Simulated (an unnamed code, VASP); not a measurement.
## Eu: VASP beside the unnamed code

File INCAR:

```
SYSTEM = Eu
  ALGO = Normal
  EDIFF = 1E-6
  ENCUT = 520
  GGA = CA
  ISIF = 2
  ISMEAR = 0
  ISPIN = 2
  LASPH = .True.
  LCHARG = .False.
  LMAXMIX = 6
  LORBIT = 11
  LREAL = .False.
  LWAVE = .False.
  MAGMOM = 6.925
  NBANDS = 18
  NELM = 150
  PREC = Accurate
  SIGMA = 0.1
```

File KPOINTS:

```
k-points
0
Gamma
  11 11 11
  0 0 0
```

Contents of POSCAR:

```
Eu
1.0
   -2.0544259245      2.0544259245      2.0544259245
    2.0544259245     -2.0544259245      2.0544259245
    2.0544259245      2.0544259245     -2.0544259245
Eu
1
Direct
    0.0000000000      0.0000000000      0.0000000000
```

Input for the unnamed code:

```yaml
crystal:
  lattice:
    - [-2.0544259245, 2.0544259245, 2.0544259245]
    - [2.0544259245, -2.0544259245, 2.0544259245]
    - [2.0544259245, 2.0544259245, -2.0544259245]
  atoms:
    - { symbol: Eu, position: [0.0, 0.0, 0.0], spin: 6.925 }
hamiltonian:
  xc: lda
  pseudopotentials:
    kind: paw
    paw:
      Eu: "pseudopotentials/Eu.paw"
basis:
  ecutwfc: 420
  fft_grid_basis: typed
kpoints:
  mp_grid: { grid: [11, 11, 11], shift: [0, 0, 0] }
magnetization:
  spin_polarized: true
scf:
  occupations: { method: gaussian, width: 0.1 }
  lower_state_search: "off"
output:
  stress: true
```

Alike in both runs: task single point; functional LDA; k mesh 11 × 11 × 11; occupations gaussian, width 0.1 eV; collinear spin.

|  | VASP | unnamed code |
| --- | --- | --- |
| version | VASP 6.6.1 | unnamed code |
| potentials or method | VASP PAW PBE potentials, release 64 (Eu) | plane waves (420 eV) with PAW, scalar-relativistic |
| plane-wave cutoff (eV) | 520 | 420 |
| valence electrons in the cell | 17 | 17 |

```tsv
	VASP	unnamed code	unnamed code less VASP
pressure (GPa)	-0.3	0.0	+0.29
net moment per atom (μB)	7.11	7.15	+0.039
size of the moment on the site where the two differ most (μB)	6.63	6.92	+0.284
```

VASP's potentials were made for PBE, not for LDA, and the unnamed code warns of the same on its side. LDA's correlation is that of Perdew and Zunger in VASP and of Perdew and Wang (1992) in the unnamed code. Site moments also hang on the region over which each program counts them.

Neither program's run includes spin-orbit coupling.

Run times:

- unnamed code: 3.5 s of wall time on 2 threads of an Arm Neoverse V1, started by `dft run input.yaml --threads 2 --pin off --max-ram 5120MiB --backend cpu --events-out ev --progress --plain --runs-dir out`.

Each time is that of a single run on a shared host, so it is rough. A time includes anything else that the run computed. The unnamed code was a development build. These times show the scale of the cost.
